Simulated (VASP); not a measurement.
Here is a VASP 6.6.1 calculation.

The input INCAR:

```
SYSTEM = ScRu3
  PREC = Accurate
  ENCUT = 500
  EDIFF = 1E-6
  ISMEAR = 0
  SIGMA = 0.1
  LREAL = .FALSE.
  LASPH = .TRUE.
  NELM = 120
  ALGO = Normal
  ISIF = 2
  LWAVE = .FALSE.
  LCHARG = .FALSE.
  GGA = PE
  NBANDS = 34
  GGA_COMPAT = .FALSE.
```

KPOINTS

```
regular mesh
0
G
  10 10 10
  0 0 0
```

Contents of POSCAR:

```
ScRu3
1.0
    4.0699807958      0.0000000000      0.0000000000
    0.0000000000      4.0699807958      0.0000000000
    0.0000000000      0.0000000000      4.0699807958
Sc Ru
1 3
Direct
    0.0000000000      0.0000000000      0.0000000000
    0.0000000000      0.5000000000      0.5000000000
    0.5000000000      0.0000000000      0.5000000000
    0.5000000000      0.5000000000      0.0000000000
```

Potentials or basis: VASP PAW PBE potentials, release 64 (Sc_sv, Ru_pv).

Launch:

```sh
$ cat potpaw_PBE.64/Sc_sv/POTCAR potpaw_PBE.64/Ru_pv/POTCAR > POTCAR
$ mpirun -np 1 vasp_std > vasp.out
```

Q: Predict the band gap on the k mesh.

A: Zero (an odd number of electrons rules out a gap without spin polarisation).

Q: Estimate the pressure.

A: -17.1 GPa.

Caveat: the cell differs from its parent crystal (strained); the cell stands under tension.

The PBE single point behind this (4 atoms in its input) needed 1.9 min of wall time on one MPI rank of Intel Xeon 8481C. The host was shared, so the time is rough.
